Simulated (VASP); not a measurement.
# Lu2Tl in VASP: single point with PBE

Aim: the single point of Lu2Tl with PBE.

Program: VASP 6.6.1. These are calculated values, not measurements. Logs are shortened: lines on timing, memory, paths and dates and some standing lists are left out, and cuts for length are marked.

## (1) The cell of the first run

The typed cell holds 6 atoms: a = 5.282 Å, b = 5.282 Å, c = 6.581 Å, α = 90.00°, β = 90.00°, γ = 120.00°.

## (2) Single point, PBE

File INCAR:

```
PREC = Accurate ; ENCUT = 520
EDIFF = 1E-7 ; ISMEAR = -1
SIGMA = 0.1 ; LREAL = F
LASPH = T ; NELM = 100
ALGO = Normal ; ISIF = 2
LWAVE = F ; LCHARG = T
GGA = PE ; LELF = T
LVHAR = T ; NBANDS = 72
```

File KPOINTS:

```
regular mesh
0
Gamma
  7 7 5
```

File POSCAR:

```
Lu2Tl
1.0
    5.2824420000      0.0000000000      0.0000000000
   -2.6412210000      4.5747310000      0.0000000000
    0.0000000000      0.0000000000      6.5812450000
Lu Tl
4 2
Direct
    0.3333000000      0.6667000000      0.7500000000
    0.6666000000      0.3333000000      0.2500000000
    0.0000000000      0.0000000000      0.0000000000
    0.0000000000      0.0000000000      0.5000000000
    0.3333000000      0.6667000000      0.2500000000
    0.6666000000      0.3333000000      0.7500000000
```

Potentials or basis: VASP PAW PBE potentials, release 64 (Lu, Tl_d).

Launch:

```bash
$ cat potpaw_PBE.64/Lu/POTCAR potpaw_PBE.64/Tl_d/POTCAR > POTCAR
$ mpirun -np 1 vasp_std > vasp.out
```

OUTCAR:

```text
PREC = Accurate
   ENCUT = 520
   EDIFF = 1E-7
   ISMEAR = -1
   LREAL = F
   LASPH = T
   NELM = 100
   ISIF = 2
   GGA = PE

 ion  position               nearest neighbor table
   1  0.333  0.667  0.750-   6 3.05   6 3.05   6 3.05   5 3.29   5 3.29   3 3.47   4 3.47   4 3.47
                             3 3.47   4 3.47   3 3.47
   2  0.667  0.333  0.250-   5 3.05   5 3.05   5 3.05   6 3.29   6 3.29   3 3.47   4 3.47   3 3.47
                             4 3.47   3 3.47   4 3.47
   3  0.000  0.000  0.000-   4 3.29   4 3.29   1 3.47   2 3.47   5 3.47   6 3.47   1 3.47   5 3.47
                             6 3.47   2 3.47   2 3.47   6 3.47   1 3.47   5 3.47
   4  0.000  0.000  0.500-   3 3.29   3 3.29   1 3.47   2 3.47   5 3.47   6 3.47   1 3.47   5 3.47
                             6 3.47   2 3.47   2 3.47   6 3.47   1 3.47   5 3.47
   5  0.333  0.667  0.250-   2 3.05   2 3.05   2 3.05   1 3.29   1 3.29   3 3.47   4 3.47   4 3.47
                             3 3.47   4 3.47   3 3.47
   6  0.667  0.333  0.750-   1 3.05   1 3.05   1 3.05   2 3.29   2 3.29   3 3.47   4 3.47   3 3.47
                             4 3.47   3 3.47   4 3.47

  LATTYP: Found a hexagonal cell.
 ALAT       =     5.2824420000
 C/A-ratio  =     1.2458717010

  Lattice vectors:

 A1 = (   5.2824420000,   0.0000000000,   0.0000000000)
 A2 = (  -2.6412210000,   4.5747310000,   0.0000000000)
 A3 = (   0.0000000000,   0.0000000000,   6.5812450000)

Analysis of symmetry for initial positions (statically):
=====================================================================
 Subroutine PRICEL returns:
 Original cell was already a primitive cell.

 Routine SETGRP: Setting up the symmetry group for a
 hexagonal supercell.

 Subroutine GETGRP returns: Found  4 space group operations
 (whereof  2 operations were pure point group operations)
 out of a pool of 24 trial point group operations.

The static configuration has the point symmetry C_2 .
 The point group associated with its full space group is C_2v.

Analysis of symmetry for dynamics (positions and initial velocities):
=====================================================================
 Subroutine PRICEL returns:
 Original cell was already a primitive cell.

 Routine SETGRP: Setting up the symmetry group for a
 hexagonal supercell.

 Subroutine GETGRP returns: Found  4 space group operations
 (whereof  2 operations were pure point group operations)
 out of a pool of 24 trial point group operations.

The dynamic configuration has the point symmetry C_2 .
 The point group associated with its full space group is C_2v.

 Subroutine INISYM returns: Found  4 space group operations
 (whereof  2 operations are pure point group operations),
 and found     1 'primitive' translations

----------------------------------------------------------------------------------------

                                     Primitive cell

  volume of cell :     159.0407

  direct lattice vectors                    reciprocal lattice vectors
     5.282442000  0.000000000  0.000000000     0.189306385  0.109296044  0.000000000
    -2.641221000  4.574731000  0.000000000     0.000000000  0.218592088  0.000000000
     0.000000000  0.000000000  6.581245000     0.000000000  0.000000000  0.151946934

  length of vectors
     5.282442000  5.282443761  6.581245000     0.218592161  0.218592088  0.151946934

  position of ions in fractional coordinates (direct lattice)
     0.333300000  0.666700000  0.750000000
     0.666600000  0.333300000  0.250000000
     0.000000000  0.000000000  0.000000000
     0.000000000  0.000000000  0.500000000
     0.333300000  0.666700000  0.250000000
     0.666600000  0.333300000  0.750000000

  ion indices of the primitive-cell ions
   primitive index   ion index
                 1           1
                 2           2
                 3           3
                 4           4
                 5           5
                 6           6

----------------------------------------------------------------------------------------

 KPOINTS: regular mesh

Automatic generation of k-mesh.
 Grid dimensions read from file:
 generate k-points for:    7    7    5

 Generating k-lattice:

  Cartesian coordinates                     Fractional coordinates (reciprocal lattice)
     0.027043769  0.015613721  0.000000000     0.142857143 -0.000000000  0.000000000
     0.000000000  0.031227441  0.000000000     0.000000000  0.142857143  0.000000000
     0.000000000  0.000000000  0.030389387     0.000000000  0.000000000  0.200000000

  Length of vectors
     0.031227452  0.031227441  0.030389387

  Shift w.r.t. Gamma in fractional coordinates (k-lattice)
     0.000000000  0.000000000  0.000000000

 Subroutine IBZKPT returns following result:
 ===========================================

 Found     48 irreducible k-points:

 Following reciprocal coordinates:
            Coordinates               Weight
  0.000000  0.000000  0.000000      1.000000
  0.142857  0.000000  0.000000      4.000000
  0.000000  0.142857  0.000000      2.000000
  0.285714  0.000000  0.000000      4.000000
  0.000000  0.285714  0.000000      2.000000
  0.428571  0.000000  0.000000      4.000000
[... 16 lines left out ...]
  0.000000  0.428571  0.200000      4.000000
  0.142857  0.142857  0.200000      8.000000
 [... further k-points ...]
   k-points           NKPTS =     48   k-points in BZ     NKDIM =     48   number of bands    NBANDS=     72
   number of dos      NEDOS =    301   number of ions     NIONS =      6
   total plane-waves  NPLWV =  80000
   dimension x,y,z NGX =    40 NGY =   40 NGZ =   50
   dimension x,y,z NGXF=    80 NGYF=   80 NGZF=  100
   ions per type =               4   2
   NGX,Y,Z   is equivalent  to a cutoff of  12.59, 12.59, 12.63 a.u.
   NGXF,Y,Z  is equivalent  to a cutoff of  25.18, 25.18, 25.26 a.u.
 SYSTEM =  unknown system
   PREC   = accura    normal or accurate (medium, high low for compatibility)
   ISTART =      0    job   : 0-new  1-cont  2-samecut
   ICHARG =      2    charge: 1-file 2-atom 10-const
   ISPIN  =      1    spin polarized calculation?
   LNONCOLLINEAR =      F non collinear calculations
   LSORBIT =      F    spin-orbit coupling
   LASPH  =      T    aspherical Exc in radial PAW
   ENCUT  =  520.0 eV  38.22 Ry    6.18 a.u.   9.82  9.82 12.24*2*pi/ulx,y,z
   NELM   =    100;   NELMIN=  2; NELMDL= -5     # of ELM steps
   EDIFF  = 0.1E-06   stopping-criterion for ELM
   LREAL  =      F    real-space projection
   EDIFFG = 0.1E-05   stopping-criterion for IOM
   NSW    =      0    number of steps for IOM
   IBRION =     -1    ionic relax: 0-MD 1-quasi-New 2-CG
   NFREE  =      0    steps in history (QN), initial steepest desc. (CG)
   ISIF   =      2    stress and relaxation
   ISYM   =      2    0-nonsym 1-usesym 2-fastsym
   POTIM  = 0.5000    time-step for ionic-motion
   TEBEG  =    0.0;   TEEND  =   0.0 temperature during run
   PSTRESS=    0.0 pullay stress
   NELECT =     126.0000    total number of electrons
   NUPDOWN=      -1.0000    fix difference up-down
   EMIN   =  10.00;   EMAX   =-10.00  energy-range for DOS
   EFERMI =   0.00;   METHOD = LEGACY
   ISMEAR =    -1;   SIGMA  =   0.10  broadening in eV -4-tet -1-fermi 0-gaus
   EFERMI_NEDOS =   21; number of points for ismear=-14 and -15
   IALGO  =     38    algorithm
   IMIX   =      4    mixing-type and parameters
     AMIX     =   0.40;   BMIX     =  1.00
     AMIX_MAG =   1.60;   BMIX_MAG =  1.00
  volume/ion in A,a.u.               =      26.51       178.88
  Fermi-wavevector in a.u.,A,eV,Ry     =   1.514824  2.862603 31.221184  2.294692
  Thomas-Fermi vector in A             =   2.624430
   LORBIT       =      0    0 simple, 1 ext, 2 COOP (PROOUT), +10 PAW based schemes
   GGA     = PE    functional components
   LHFCALC =     F    Hartree Fock is set to
   AEXX    =    0.0000 exact exchange contribution
   IVDW    =     0    specifies the selected vdW correction
   LEPSILON=     F    determine dielectric tensor
   LRPA    =     F    only Hartree local field effects (RPA)
 non-spin polarized calculation
  energy-cutoff  :      520.00
  volume of cell :      159.04
 maximum number of plane-waves:      4304
   NGX = 19   NGY = 19   NGZ = 25

 number of electron     125.9999988 magnetization

 Free energy of the ion-electron system (eV)
  ---------------------------------------------------
  ext. energy  EPLUGINS =         0.00000000
  ---------------------------------------------------
  free energy    TOTEN  =       -23.83122589 eV

  energy without entropy =      -23.63030846  energy(sigma->0) =      -23.73076717

 E-fermi :   4.4806     XC(G=0): -10.9627

 val. band max:        4.4717642030   @ k =   0.0000   0.1429   0.0000
 cond. band min:       4.4822545564   @ k =   0.4286   0.1429   0.0000
 fundamental gap:      0.0104903534
 Fermi energy:         4.4806328058

 k-point     1 :       0.0000    0.0000    0.0000
  band No.  band energies     occupation
      1     -52.2270      2.00000
      2     -52.2244      2.00000
      3     -52.1332      2.00000
      4     -52.1168      2.00000
      5     -22.9901      2.00000
      6     -22.9901      2.00000
[... 64 lines left out ...]
     71       7.2825      0.00000
     72       8.0526      0.00000

 k-point     2 :       0.1429    0.0000    0.0000
  band No.  band energies     occupation
      1     -52.2266      2.00000
      2     -52.2244      2.00000
      3     -52.1336      2.00000
      4     -52.1168      2.00000
      5     -22.9968      2.00000
      6     -22.9957      2.00000
[... 64 lines left out ...]
     71       7.3564      0.00000
     72       7.4037      0.00000

 k-point     3 :       0.0000    0.1429    0.0000
  band No.  band energies     occupation
      1     -52.2266      2.00000
      2     -52.2244      2.00000
      3     -52.1336      2.00000
      4     -52.1168      2.00000
      5     -22.9968      2.00000
      6     -22.9956      2.00000
[... 1564 lines left out ...]
     71       6.9079      0.00000
     72       7.5371      0.00000

 k-point    24 :       0.1429    0.1429    0.2000
  band No.  band energies     occupation
      1     -52.2258      2.00000
      2     -52.2246      2.00000
      3     -52.1325      2.00000
      4     -52.1185      2.00000
      5     -23.0090      2.00000
      6     -22.9814      2.00000
[... 64 lines left out ...]
     71       6.7883      0.00000
     72       7.7562      0.00000

 [... further k-points ...]
[... 5 lines left out ...]
  --------------------------------------------------------------------------------------
  -------------------------------------------------------------------------------------
  Total        0.6405820      0.6449489      0.6556507      0.0000000      0.0000000      0.0000000
  in kB        6.4532273      6.4972196      6.6050296      0.0000000      0.0000000      0.0000000
  external PRESSURE =       6.5184922 kB  Pullay stress =       0.0000000 kB

 VOLUME and BASIS-vectors are now :
 -----------------------------------------------------------------------------
  energy-cutoff  :      520.00
  volume of cell :      159.04
      direct lattice vectors                 reciprocal lattice vectors
     5.282442000  0.000000000  0.000000000     0.189306385  0.109296044  0.000000000
    -2.641221000  4.574731000  0.000000000     0.000000000  0.218592088  0.000000000
     0.000000000  0.000000000  6.581245000     0.000000000  0.000000000  0.151946934

 POSITION                                       TOTAL-FORCE (eV/Angst)
 -----------------------------------------------------------------------------------
     -0.00026      3.04997      4.93593         0.000568     -0.001372     -0.000000
      2.64096      1.52476      1.64531         0.000568      0.001372     -0.000000
      0.00000      0.00000      0.00000        -0.000951      0.000000     -0.000000
      0.00000      0.00000      3.29062        -0.000951      0.000000     -0.000000
     -0.00026      3.04997      1.64531         0.000383     -0.001372     -0.000000
      2.64096      1.52476      4.93593         0.000383      0.001372      0.000000
 -----------------------------------------------------------------------------------
    total drift:                               -0.000000     -0.000000      0.000000

  FREE ENERGIE OF THE ION-ELECTRON SYSTEM (eV)
  ---------------------------------------------------
  free  energy   TOTEN  =       -23.8312258910 eV

  energy  without entropy=      -23.6303084565  energy(sigma->0) =      -23.73076717
```

Run time: 8.8 min. Hardware: 1 thread of Intel Xeon Platinum 8488C (Sapphire Rapids), shared host; peak memory 0.56 GiB.

What came out:

| Quantity | Value |
| --- | --- |
| Free energy | -23.8312 eV |
| Pressure | 0.7 GPa |
| Band gap on the k mesh | zero (bands 63 and 64 overlap by 0.55 eV) |

Caveat: spin-orbit coupling is left out, which moves the levels of the heavy elements.
